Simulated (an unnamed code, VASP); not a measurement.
## GaN: VASP beside the unnamed code

Contents of POSCAR:

```
GaN
1.0
    3.1800000000      0.0000000000      0.0000000000
   -1.5900000000      2.7539607840      0.0000000000
    0.0000000000      0.0000000000      5.1660000000
Ga N
2 2
Direct
    0.6666666667      0.3333333333      0.5000000000
    0.3333333333      0.6666666667      0.0000000000
    0.6666666667      0.3333333333      0.8750000000
    0.3333333333      0.6666666667      0.3750000000
```

The input INCAR.step1:

```
PREC = Accurate
ENCUT = 520
EDIFF = 1E-5
ISMEAR = -1
SIGMA = 0.05
LREAL = False
LASPH = True
NELM = 60
ALGO = Normal
ISIF = 2
LWAVE = True
GGA = PE
NBANDS = 26
```

Contents of INCAR.step2:

```
PREC = Accurate
ENCUT = 520
EDIFF = 1E-6
ISMEAR = -1
SIGMA = 0.05
LREAL = False
LASPH = True
NELM = 60
ALGO = Normal
ISIF = 2
LWAVE = False
LCHARG = True
GGA = PS
LHFCALC = True
AEXX = 0.25
PRECFOCK = Normal
LELF = True
LVHAR = True
ISTART = 1
NBANDS = 26
```

KPOINTS

```
Automatic mesh
0
Gamma
  5 5 3
```

The input input.yaml:

```yaml
crystal:
  lattice:
    - [3.18, 0.0, 0.0]
    - [-1.59, 2.753960784, 0.0]
    - [0.0, 0.0, 5.166]
  atoms:
    - { symbol: Ga, position: [0.6666666667, 0.3333333333, 0.5] }
    - { symbol: Ga, position: [0.3333333333, 0.6666666667, 0.0] }
    - { symbol: "N", position: [0.6666666667, 0.3333333333, 0.875] }
    - { symbol: "N", position: [0.3333333333, 0.6666666667, 0.375] }
hamiltonian:
  xc: { exchange: pbesol, correlation: pbesol, exx: { coeff: 0.25 } }
  pseudopotentials: { kind: paw }
kpoints:
  mp_grid: { grid: [5, 5, 3] }
  band_path:
    path:
      - [[0.0, 0.0, 0.0], [0.5, 0.0, 0.0], [0.3333333333, 0.3333333333, 0.0], [0.0, 0.0, 0.0], [0.0, 0.0, 0.5], [0.5, 0.0, 0.5], [0.3333333333, 0.3333333333, 0.5], [0.0, 0.0, 0.5]]
      - [[0.5, 0.0, 0.5], [0.5, 0.0, 0.0]]
      - [[0.3333333333, 0.3333333333, 0.0], [0.3333333333, 0.3333333333, 0.5]]
    npoints: 4
scf:
  occupations: { method: fermi_dirac, width: 0.05 }
  n_extra_bands: 10
output:
  forces: true
  stress: true
  eigenvalues: true
  fatbands: false
```

Alike in both runs: functional PBEsol-based global hybrid with a share of 0.25 of exact exchange; k mesh 5 × 5 × 3; occupations fermi-dirac, width 0.05 eV; no spin polarisation.

```csv
,VASP,unnamed code
version,VASP 6.6.1,unnamed code
potentials or method,"VASP PAW PBE potentials, release 64 (Ga_d, N)",unnamed-code PAW
plane-wave cutoff (eV),520,420
valence electrons in the cell,36,36
task,single point,band structure
```

```csv
,VASP,unnamed code,unnamed code less VASP
gap on the k mesh at the Fermi level (eV),3.95,3.89,-0.061
least direct gap on the mesh (eV),3.95,3.89,-0.061
pressure (GPa),-3.7,-3.6,+0.14
"traceless stress, the component that is largest in VASP (GPa)",1.08,1.05,-0.025
rms of the force components (eV/Å),0.087,0.088,+0.0011
```

VASP's potentials were made for PBE, not for PBEsol-based global hybrid. Atom by atom the forces differ by 0.001 eV/Å (rms over components).

The k mesh is coarse, so the values compare programs but aren't converged.

Cost of the runs:

|  | VASP | unnamed code |
| --- | --- | --- |
| wall time | not given | 5.7 min |
| run on | 1 core | 2 threads |
| processor | AMD EPYC 7571 | Intel Xeon at 2.5 GHz (Skylake/Cascade Lake) |
| launch command | `mpirun -np 1 vasp_std > vasp.out` | `dft run input.yaml --threads 2 --pin off --max-ram 5632MiB --backend cpu --events-out ev --progress --plain --runs-dir out` |

Each run was timed once on a host shared with other jobs, which can slow it. A run may also have computed things that aren't shown. The unnamed code was a development build. These times show the scale of the cost.
